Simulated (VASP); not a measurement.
A run of VASP 6.6.1 is set up as follows.

INCAR

```
SYSTEM = TaAs
PREC = Accurate
ENCUT = 520
EDIFF = 1E-6
ISMEAR = 0
SIGMA = 0.05
LREAL = .False.
LASPH = .True.
NELM = 100
ALGO = Normal
ISIF = 2
LWAVE = .False.
LCHARG = .True.
GGA = PE
LELF = .True.
LVHAR = .True.
NBANDS = 24
```

KPOINTS

```
regular mesh
0
Gamma
  16 16 16
  0 0 0
```

POSCAR

```
TaAs
1.0
   -1.7218524572      1.7218524572      5.8143621970
    1.7218524572     -1.7218524572      5.8143621970
    1.7218524572      1.7218524572     -5.8143621970
Ta As
2 2
Direct
    0.5003092693      1.0003092693      0.5000000000
    0.7503092693      0.7503092693      0.0000000000
    0.0822901507      0.5822901507      0.5000000000
    0.3322901507      0.3322901507      0.0000000000
```

Potentials or basis: VASP PAW PBE potentials, release 64 (Ta_pv, As).

Launch:

```bash
$ cat potpaw_PBE.64/Ta_pv/POTCAR potpaw_PBE.64/As/POTCAR > POTCAR
$ mpirun -np 1 vasp_std > vasp.out
```

**Question.** What does it give for the pressure?

**Answer.** 4.2 GPa.

**Question.** Estimate the band gap on the k mesh.

**Answer.** Zero (bands 16 and 17 overlap by 0.05 eV).

Stress tensor (GPa, compression positive):
```
4.19 0.00 0.00
0.00 4.19 0.00
0.00 0.00 4.07
```

Caveat: the cell stands under pressure; spin-orbit coupling is left out, which moves the levels of the heavy elements.

Run time: the PBE single point behind this (4 atoms in its input) took 33 min of wall time on one MPI rank of Intel Xeon 8259CL. The host was shared with other jobs.
